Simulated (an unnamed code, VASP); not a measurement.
SiC in VASP and in the unnamed code

INCAR

```
ALGO = Normal
EDIFF = 1E-6
ENCUT = 520
GGA = PE
ISIF = 2
ISMEAR = 0
LASPH = True
LCHARG = False
LREAL = Auto
LWAVE = False
NBANDS = 46
NELM = 100
PREC = Accurate
SIGMA = 0.05
```

File KPOINTS:

```
k-points
0
Gamma
  9 5 3
```

POSCAR

```
SiC
1.0
    1.5458832036     -2.6775482513      0.0000000000
    0.0000000000      0.0000000000     -5.0740211774
    9.4918055730      5.4800965025      0.0000000000
Si C
8 8
Direct
    0.5000000000      0.9954364687      0.8143251522
    0.0000000000      0.9954364687      0.0814325152
    0.5000000000      0.9954364687      0.3257300609
    0.0000000000      0.9954364687      0.5700276065
    0.0000000000      0.4954364687      0.8957576675
    0.5000000000      0.4954364687      0.1628650305
    0.0000000000      0.4954364687      0.4071625762
    0.5000000000      0.4954364687      0.6514601218
    0.5000000000      0.6195635313      0.8143251522
    0.0000000000      0.6195635313      0.0814325152
    0.5000000000      0.6195635313      0.3257300609
    0.0000000000      0.6195635313      0.5700276065
    0.0000000000      0.1195635313      0.8957576675
    0.5000000000      0.1195635313      0.1628650305
    0.0000000000      0.1195635313      0.4071625762
    0.5000000000      0.1195635313      0.6514601218
```

Input for the unnamed code:

```yaml
crystal:
  lattice:
    - [1.5458832036, -2.6775482513, 0.0]
    - [0.0, 0.0, -5.0740211774]
    - [9.491805573, 5.4800965025, 0.0]
  atoms:
    - { symbol: Si, position: [0.5, 0.9954364687, 0.8143251522] }
    - { symbol: Si, position: [0.0, 0.9954364687, 0.0814325152] }
    - { symbol: Si, position: [0.5, 0.9954364687, 0.3257300609] }
    - { symbol: Si, position: [0.0, 0.9954364687, 0.5700276065] }
    - { symbol: Si, position: [0.0, 0.4954364687, 0.8957576675] }
    - { symbol: Si, position: [0.5, 0.4954364687, 0.1628650305] }
    - { symbol: Si, position: [0.0, 0.4954364687, 0.4071625762] }
    - { symbol: Si, position: [0.5, 0.4954364687, 0.6514601218] }
    - { symbol: C, position: [0.5, 0.6195635313, 0.8143251522] }
    - { symbol: C, position: [0.0, 0.6195635313, 0.0814325152] }
    - { symbol: C, position: [0.5, 0.6195635313, 0.3257300609] }
    - { symbol: C, position: [0.0, 0.6195635313, 0.5700276065] }
    - { symbol: C, position: [0.0, 0.1195635313, 0.8957576675] }
    - { symbol: C, position: [0.5, 0.1195635313, 0.1628650305] }
    - { symbol: C, position: [0.0, 0.1195635313, 0.4071625762] }
    - { symbol: C, position: [0.5, 0.1195635313, 0.6514601218] }
basis:
  ecutwfc: 420
kpoints:
  mp_grid: { grid: [9, 5, 3] }
hamiltonian:
  xc: pbe
scf:
  occupations: { method: gaussian, width: 0.05 }
output:
  forces: true
  stress: true
  eigenvalues: true
```

Alike in both runs: task single point; functional PBE; k mesh 9 × 5 × 3; occupations gaussian, width 0.05 eV; no spin polarisation.

|  | VASP | unnamed code |
| --- | --- | --- |
| version | VASP 6.6.1 | unnamed code |
| potentials or method | VASP PAW PBE potentials, release 64 (Si, C) | scalar-relativistic, plane waves, PAW |
| plane-wave cutoff (eV) | 520 | 420 |
| valence electrons in the cell | 64 | 64 |

|  | VASP | unnamed code | unnamed code less VASP |
| --- | --- | --- | --- |
| gap on the k mesh at the Fermi level (eV) | 2.33 | 2.34 | +0.005 |
| least direct gap on the mesh (eV) | 2.84 | 2.84 | +0.003 |
| pressure (GPa) | -3.4 | -3.3 | +0.07 |
| traceless stress, the component that is largest in VASP (GPa) | -3.88 | -3.87 | +0.002 |
| rms of the force components (eV/Å) | 0.475 | 0.474 | -0.0007 |

Atom by atom the forces differ by 0.003 eV/Å (rms over components).

Run times:

- unnamed code: 6.4 s of wall time on 2 threads of an Intel Xeon 6975P-C (Granite Rapids), started by `dft run input.yaml --threads 2 --pin off --max-ram 5120MiB --backend cpu --events-out ev --progress --plain --runs-dir out`.

Each time is that of a single run on a host shared with other jobs, which can slow it. A time includes anything else that the run computed. The unnamed code was a development build.
